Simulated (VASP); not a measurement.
# TaBi2Te4 (P1) in VASP: notebook

The runs below take TaBi2Te4 through single point, with PBE.

Program: VASP 6.6.1. These are calculated values, not measurements. Logs are shortened: lines on timing, memory, paths and dates and some standing lists are left out, and cuts for length are marked.

### Step 1. The cell of the first run

The typed cell holds 7 atoms: a = 4.461 Å, b = 4.409 Å, c = 14.095 Å, α = 103.09°, β = 100.97°, γ = 59.88°.

### Step 2. Single point, PBE

Contents of INCAR:

```
PREC = Accurate ; ENCUT = 400
EDIFF = 1E-6 ; ISMEAR = 1
SIGMA = 0.15 ; LREAL = False
LASPH = True ; NELM = 120
ALGO = Normal ; ISIF = 2
LWAVE = False ; LCHARG = False
GGA = PE ; NBANDS = 42
GGA_COMPAT = False
```

Contents of KPOINTS:

```
Automatic mesh
0
Gamma
  4 4 1
```

Contents of POSCAR:

```
TaBi2Te4
1.0
    2.2401670000      3.8570490000     -0.0737760000
   -2.1857320000      3.8256210000     -0.1561680000
    0.2411160000     -2.9786380000     13.7745280000
Ta Bi Te
1 2 4
Direct
    0.9414323975      0.0300549099      0.0170133403
    0.4704723557      0.3764625606      0.2843719199
    0.4824340414      0.5992512947      0.7356372523
    0.2359474975      0.1206421700      0.4008097925
    0.8623092960     -0.0327979898      0.6196169287
    0.2873384932      0.3669171344      0.8824437687
    0.6295796747      0.7279763559      0.1004977072
```

Potentials or basis: VASP PAW PBE potentials, release 64 (Ta_pv, Bi_d, Te).

The run is started by

```console
$ cat potpaw_PBE.64/Ta_pv/POTCAR potpaw_PBE.64/Bi_d/POTCAR potpaw_PBE.64/Te/POTCAR > POTCAR
$ mpirun -np 1 vasp_std > vasp.out
```

OUTCAR:

```text
PREC = Accurate
   ENCUT = 400
   EDIFF = 1E-6
   ISMEAR = 1
   LREAL = False
   LASPH = True
   NELM = 120
   ISIF = 2
   GGA = PE

 ion  position               nearest neighbor table
   1  0.941  0.030  0.017-   7 2.73   7 2.80   7 2.88   6 2.93   6 3.02   6 3.59
   2  0.470  0.376  0.284-   4 2.78   4 3.05   4 3.24   7 3.27   7 3.64
   3  0.482  0.599  0.736-   5 2.75   5 2.82   6 2.94   6 3.32   6 3.56   5 3.63
   4  0.236  0.121  0.401-   2 2.78   2 3.05   2 3.24   5 3.68
   5  0.862  0.967  0.620-   3 2.75   3 2.82   3 3.63   4 3.68
   6  0.287  0.367  0.882-   1 2.93   3 2.94   1 3.02   3 3.32   3 3.56   7 3.57   1 3.59
   7  0.630  0.728  0.100-   1 2.73   1 2.80   1 2.88   2 3.27   6 3.57   2 3.64

  LATTYP: Found a triclinic cell.
 ALAT       =     4.4087627352
 B/A-ratio  =     1.0040861036
 C/A-ratio  =     3.1970341811
 COS(alpha) =     0.0337918761
 COS(beta)  =     0.2264722911
 COS(gamma) =     0.4901703652

  Lattice vectors:

 A1 = (   2.1857320000,  -3.8256210000,   0.1561680000)
 A2 = (   4.4258990000,   0.0314280000,   0.0823920000)
 A3 = (   0.2411160000,  -2.9786380000,  13.7745280000)

Analysis of symmetry for initial positions (statically):
=====================================================================
 Subroutine PRICEL returns:
 Original cell was already a primitive cell.

 Routine SETGRP: Setting up the symmetry group for a
 triclinic supercell.

 Subroutine GETGRP returns: Found  1 space group operations
 (whereof  1 operations were pure point group operations)
 out of a pool of  2 trial point group operations.

The static configuration has the point symmetry C_1 .

Analysis of symmetry for dynamics (positions and initial velocities):
=====================================================================
 Subroutine PRICEL returns:
 Original cell was already a primitive cell.

 Routine SETGRP: Setting up the symmetry group for a
 triclinic supercell.

 Subroutine GETGRP returns: Found  1 space group operations
 (whereof  1 operations were pure point group operations)
 out of a pool of  2 trial point group operations.

The dynamic configuration has the point symmetry C_1 .

 Subroutine INISYM returns: Found  1 space group operations
 (whereof  1 operations are pure point group operations),
 and found     1 'primitive' translations

----------------------------------------------------------------------------------------

                                     Primitive cell

  volume of cell :     232.5744

  direct lattice vectors                    reciprocal lattice vectors
     2.240167000  3.857049000 -0.073776000     0.224577425  0.129290990  0.024027092
    -2.185732000  3.825621000 -0.156168000    -0.227494006  0.132753365  0.032689081
     0.241116000 -2.978638000 13.774528000    -0.001376371  0.002197563  0.073097068

  length of vectors
     4.461010880  4.408762735 14.094965161     0.260246962  0.265415814  0.073143045

  position of ions in fractional coordinates (direct lattice)
     0.941432398  0.030054910  0.017013340
     0.470472356  0.376462561  0.284371920
     0.482434041  0.599251295  0.735637252
     0.235947497  0.120642170  0.400809792
     0.862309296  0.967202010  0.619616929
     0.287338493  0.366917134  0.882443769
     0.629579675  0.727976356  0.100497707

  ion indices of the primitive-cell ions
   primitive index   ion index
                 1           1
                 2           2
                 3           3
                 4           4
                 5           5
                 6           6
                 7           7

----------------------------------------------------------------------------------------

 KPOINTS: Automatic mesh

Automatic generation of k-mesh.
 Grid dimensions read from file:
 generate k-points for:    4    4    1

 Generating k-lattice:

  Cartesian coordinates                     Fractional coordinates (reciprocal lattice)
     0.056144356  0.032322748  0.006006773     0.250000000 -0.000000000 -0.000000000
    -0.056873501  0.033188341  0.008172270    -0.000000000  0.250000000 -0.000000000
    -0.001376371  0.002197563  0.073097068     0.000000000  0.000000000  1.000000000

  Length of vectors
     0.065061741  0.066353954  0.073143045

  Shift w.r.t. Gamma in fractional coordinates (k-lattice)
     0.000000000  0.000000000  0.000000000

 Subroutine IBZKPT returns following result:
 ===========================================

 Found     10 irreducible k-points:

 Following reciprocal coordinates:
            Coordinates               Weight
  0.000000  0.000000  0.000000      1.000000
  0.250000 -0.000000  0.000000      2.000000
  0.500000 -0.000000  0.000000      1.000000
  0.000000  0.250000 -0.000000      2.000000
  0.250000  0.250000 -0.000000      2.000000
  0.500000  0.250000  0.000000      2.000000
 -0.250000  0.250000 -0.000000      2.000000
  0.000000  0.500000 -0.000000      1.000000
  0.250000  0.500000  0.000000      2.000000
  0.500000  0.500000 -0.000000      1.000000
   k-points           NKPTS =     10   k-points in BZ     NKDIM =     10   number of bands    NBANDS=     42
   number of dos      NEDOS =    301   number of ions     NIONS =      7
   total plane-waves  NPLWV =  86400
   dimension x,y,z NGX =    30 NGY =   30 NGZ =   96
   dimension x,y,z NGXF=    60 NGYF=   60 NGZF=  192
   ions per type =               1   2   4
   NGX,Y,Z   is equivalent  to a cutoff of  11.18, 11.31, 11.32 a.u.
   NGXF,Y,Z  is equivalent  to a cutoff of  22.36, 22.62, 22.65 a.u.
 SYSTEM =  unknown system
   PREC   = accura    normal or accurate (medium, high low for compatibility)
   ISTART =      0    job   : 0-new  1-cont  2-samecut
   ICHARG =      2    charge: 1-file 2-atom 10-const
   ISPIN  =      1    spin polarized calculation?
   LNONCOLLINEAR =      F non collinear calculations
   LSORBIT =      F    spin-orbit coupling
   LASPH  =      T    aspherical Exc in radial PAW
   ENCUT  =  400.0 eV  29.40 Ry    5.42 a.u.   7.27  7.19 22.99*2*pi/ulx,y,z
   NELM   =    120;   NELMIN=  2; NELMDL= -5     # of ELM steps
   EDIFF  = 0.1E-05   stopping-criterion for ELM
   LREAL  =      F    real-space projection
[... 7 lines left out ...]
   TEBEG  =    0.0;   TEEND  =   0.0 temperature during run
   PSTRESS=    0.0 pullay stress
   NELECT =      65.0000    total number of electrons
   NUPDOWN=      -1.0000    fix difference up-down
   EMIN   =  10.00;   EMAX   =-10.00  energy-range for DOS
   EFERMI =   0.00;   METHOD = LEGACY
   ISMEAR =     1;   SIGMA  =   0.15  broadening in eV -4-tet -1-fermi 0-gaus
   EFERMI_NEDOS =   21; number of points for ismear=-14 and -15
   IALGO  =     38    algorithm
   IMIX   =      4    mixing-type and parameters
     AMIX     =   0.40;   BMIX     =  1.00
     AMIX_MAG =   1.60;   BMIX_MAG =  1.00
  volume/ion in A,a.u.               =      33.22       224.21
  Fermi-wavevector in a.u.,A,eV,Ry     =   1.070349  2.022666 15.587468  1.145647
  Thomas-Fermi vector in A             =   2.206056
   LORBIT       =      0    0 simple, 1 ext, 2 COOP (PROOUT), +10 PAW based schemes
   GGA     = PE    functional components
   LHFCALC =     F    Hartree Fock is set to
   AEXX    =    0.0000 exact exchange contribution
   IVDW    =     0    specifies the selected vdW correction
   LEPSILON=     F    determine dielectric tensor
   LRPA    =     F    only Hartree local field effects (RPA)
 non-spin polarized calculation
 Methfessel and Paxton  Order N= 1 SIGMA  =   0.15
  energy-cutoff  :      400.00
  volume of cell :      232.57
 maximum number of plane-waves:      4238
 NGX is ok and might be reduce to    30

 number of electron      64.9999996 magnetization

 Free energy of the ion-electron system (eV)
  ---------------------------------------------------
  ext. energy  EPLUGINS =         0.00000000
  ---------------------------------------------------
  free energy    TOTEN  =       -30.68433831 eV

  energy without entropy =      -30.68357007  energy(sigma->0) =      -30.68408223

 E-fermi :   6.1614     XC(G=0):  -9.3207

 val. band max:        6.1595452447   @ k =   0.2500  -0.0000   0.0000
 cond. band min:       6.1749858220   @ k =   0.0000   0.0000   0.0000
 fundamental gap:      0.0154405774
 Fermi energy:         6.1614055303

 k-point     1 :       0.0000    0.0000    0.0000
  band No.  band energies     occupation
      1     -29.3308      2.00000
      2     -29.1961      2.00000
      3     -29.1409      2.00000
      4     -17.4704      2.00000
      5     -17.4666      2.00000
      6     -17.4562      2.00000
[... 34 lines left out ...]
     41       8.7342     -0.00000
     42       9.0843     -0.00000

 k-point     2 :       0.2500   -0.0000    0.0000
  band No.  band energies     occupation
      1     -29.3328      2.00000
      2     -29.1952      2.00000
      3     -29.1474      2.00000
      4     -17.4738      2.00000
      5     -17.4643      2.00000
      6     -17.4549      2.00000
[... 34 lines left out ...]
     41       8.6310     -0.00000
     42       9.4285      0.00000

 k-point     3 :       0.5000   -0.0000    0.0000
  band No.  band energies     occupation
      1     -29.3348      2.00000
      2     -29.1943      2.00000
      3     -29.1539      2.00000
      4     -17.4789      2.00000
      5     -17.4622      2.00000
      6     -17.4527      2.00000
[... 34 lines left out ...]
     41       8.9210     -0.00000
     42       9.5799      0.00000

 k-point     4 :       0.0000    0.2500   -0.0000
  band No.  band energies     occupation
      1     -29.3333      2.00000
      2     -29.1953      2.00000
      3     -29.1475      2.00000
      4     -17.4765      2.00000
      5     -17.4718      2.00000
      6     -17.4532      2.00000
[... 214 lines left out ...]
     41       8.8214     -0.00000
     42       9.6107      0.00000

 k-point     9 :       0.2500    0.5000    0.0000
  band No.  band energies     occupation
      1     -29.3385      2.00000
      2     -29.1954      2.00000
      3     -29.1490      2.00000
      4     -17.4785      2.00000
      5     -17.4758      2.00000
      6     -17.4562      2.00000
[... 34 lines left out ...]
     41       9.2272      0.00000
     42       9.5517      0.00000

 k-point    10 :       0.5000    0.5000   -0.0000
  band No.  band energies     occupation
      1     -29.3412      2.00000
      2     -29.1964      2.00000
      3     -29.1438      2.00000
      4     -17.4773      2.00000
      5     -17.4754      2.00000
      6     -17.4591      2.00000
[... 34 lines left out ...]
     41       9.3418      0.00000
     42       9.7481      0.00000

------------------------ aborting loop because EDIFF is reached ----------------------------------------

  FORCE on cell =-STRESS in cart. coord.  units (eV):
  Direction    XX          YY          ZZ          XY          YZ          ZX
  --------------------------------------------------------------------------------------
  -------------------------------------------------------------------------------------
  Total        2.6303167      1.0855133      5.1175109     -1.3640151      1.0836495     -2.4890516
  in kB       18.1199396      7.4779723     35.2539256     -9.3965380      7.4651328    -17.1467813
  external PRESSURE =      20.2839459 kB  Pullay stress =       0.0000000 kB

 VOLUME and BASIS-vectors are now :
 -----------------------------------------------------------------------------
  energy-cutoff  :      400.00
  volume of cell :      232.57
      direct lattice vectors                 reciprocal lattice vectors
     2.240167000  3.857049000 -0.073776000     0.224577425  0.129290990  0.024027092
    -2.185732000  3.825621000 -0.156168000    -0.227494006  0.132753365  0.032689081
     0.241116000 -2.978638000 13.774528000    -0.001376371  0.002197563  0.073097068

 POSITION                                       TOTAL-FORCE (eV/Angst)
 -----------------------------------------------------------------------------------
      2.04738      3.69545      0.16020         0.297612     -0.527051     -0.915594
      0.29966      2.40780      3.82359         0.238873      0.538799     -0.429246
     -0.05170      1.96208     10.00388        -0.278288      1.315963      0.960378
      0.36151      0.17772      5.48472        -0.422459     -0.662359      0.483855
     -0.03293      5.18050      8.32027         0.531994     -1.052947     -1.616029
      0.05448     -0.11652     12.07675        -0.069526     -0.405621      1.300850
     -0.15657      4.91393      1.22417        -0.298205      0.793216      0.215785
 -----------------------------------------------------------------------------------
    total drift:                               -0.001211      0.001104     -0.000238

  FREE ENERGIE OF THE ION-ELECTRON SYSTEM (eV)
  ---------------------------------------------------
  free  energy   TOTEN  =       -30.6843383092 eV

  energy  without entropy=      -30.6835700694  energy(sigma->0) =      -30.68408223
```

It took 1.7 min on 1 thread of Intel Xeon 8481C, shared host; peak memory 0.3 GiB.

What came out:

- Free energy: -30.6843 eV
- Pressure: 2.0 GPa
- Largest force: 2.001 eV/Å
- Band gap on the k mesh: zero (an odd number of electrons rules out a gap without spin polarisation)

Forces in eV/Å, atoms in the order of the input:
```
Ta   0.298 -0.527 -0.916
Bi   0.239  0.539 -0.429
Bi  -0.278  1.316  0.960
Te  -0.422 -0.662  0.484
Te   0.532 -1.053 -1.616
Te  -0.070 -0.406  1.301
Te  -0.298  0.793  0.216
```

Stress tensor (GPa, compression positive):
```
 1.81 -0.94 -1.71
-0.94  0.75  0.75
-1.71  0.75  3.53
```

Levels at points of the mesh, in eV from the Fermi level:
```tsv
k point	band 29	band 30	band 31	band 32	band 33	band 34	band 35	band 36	band 37	band 38
(0.00, 0.00, 0.00)	-1.62	-1.08	-0.71	-0.27	-0.12	-0.04	0.01	0.29	0.66	1.11
(0.50, 0.00, 0.00)	-2.30	-2.04	-1.72	-0.45	-0.04	0.09	0.29	0.49	1.25	1.76
(0.00, 0.50, 0.00)	-2.26	-2.10	-1.83	-0.51	-0.26	0.24	0.29	0.39	1.71	2.02
(0.50, 0.50, 0.00)	-2.56	-2.24	-1.61	-0.52	0.18	0.34	0.38	0.72	0.82	1.59
```

Caveat: the k points lie up to 0.46 Å⁻¹ apart, too coarse for converged energies and pressures of a metal; spin-orbit coupling is left out, which moves the levels of the heavy elements; an odd number of electrons without spin polarisation forces a metal; a magnetic or distorted state may lie lower.

(Continued in part 2 of 2.)

The gap in the log of VASP goes by the Fermi energy; the results here count the filled bands.